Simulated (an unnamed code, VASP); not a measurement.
**Te2Mo in VASP and in the unnamed code**

The input INCAR:

```
ALGO = Normal
EDIFF = 1E-7
ENCUT = 520
GGA = PE
ISIF = 2
ISMEAR = 0
LASPH = T
LCHARG = F
LREAL = F
LWAVE = F
NBANDS = 35
NELM = 60
PREC = Accurate
SIGMA = 0.02
```

The input KPOINTS:

```
k-points
0
Gamma
  12 12 2
```

The input POSCAR:

```
Te2Mo
1.0
    3.5566632826      0.0000000000      0.0000000000
   -1.7783316413      3.0801607555      0.0000000000
    0.0000000000      0.0000000000     15.0249795328
Te Mo
4 2
Direct
    0.3333333333      0.6666666667      0.6296733378
    0.6666666667      0.3333333333      0.1296733378
    0.6666666667      0.3333333333      0.3703266622
    0.3333333333      0.6666666667      0.8703266622
    0.3333333333      0.6666666667      0.2500000000
    0.6666666667      0.3333333333      0.7500000000
```

Input for the unnamed code:

```yaml
crystal:
  lattice:
    - [3.5566632826, 0.0, 0.0]
    - [-1.7783316413, 3.0801607555, 0.0]
    - [0.0, 0.0, 15.0249795328]
  atoms:
    - { symbol: Te, position: [0.3333333333, 0.6666666667, 0.6296733378] }
    - { symbol: Te, position: [0.6666666667, 0.3333333333, 0.1296733378] }
    - { symbol: Te, position: [0.6666666667, 0.3333333333, 0.3703266622] }
    - { symbol: Te, position: [0.3333333333, 0.6666666667, 0.8703266622] }
    - { symbol: Mo, position: [0.3333333333, 0.6666666667, 0.25] }
    - { symbol: Mo, position: [0.6666666667, 0.3333333333, 0.75] }
basis:
  ecutwfc: 420
kpoints:
  mp_grid: { grid: [12, 12, 2] }
  band_path: { path: [VBM, CBM], npoints: 2 }
hamiltonian:
  xc: pbe
scf:
  occupations: { method: gaussian, width: 0.02 }
output:
  forces: true
  stress: true
  eigenvalues: true
checkpoint:
  read: start.run
  write: ck
  compress: false
  write_wavefunctions: false
  write_every: 100000
```

Alike in both runs: task single point; functional PBE; k mesh 12 × 12 × 2; occupations gaussian, width 0.02 eV; no spin polarisation.

```csv
,VASP,unnamed code
version,VASP 6.6.1,unnamed code
potentials or method,"VASP PAW PBE potentials, release 64 (Te, Mo_sv)","scalar-relativistic, plane waves, PAW"
plane-wave cutoff (eV),520,420
valence electrons in the cell,52,92
```

```tsv
	VASP	unnamed code	unnamed code less VASP
gap on the k mesh at the Fermi level (eV)	0.98	0.98	-0.004
least direct gap on the mesh (eV)	1.02	1.02	+0.001
pressure (GPa)	0.1	0.1	-0.01
traceless stress, the component that is largest in VASP (GPa)	0.11	0.06	-0.056
rms of the force components (eV/Å)	0.005	0.001	-0.0037
```

Atom by atom the forces differ by 0.006 eV/Å (rms over components). The functional is the same, so the differences come from potentials, cutoffs and numerics. VASP's potentials hold 52 valence electrons a cell and the unnamed code's 92, so a difference there can come from the potentials and not from the codes.

Neither program's run includes spin-orbit coupling.

How long it took:

- unnamed code: 39 s of wall time on 1 thread of an Intel Xeon Platinum 8375C (Ice Lake), started by `dft run input.yaml --threads 1 --pin off --max-ram 2560MiB --backend cpu --events-out ev --progress --plain --runs-dir out`.

Each time is that of a single run on a shared host, so it is rough. A time includes anything else that the run computed. The unnamed code was a development build.
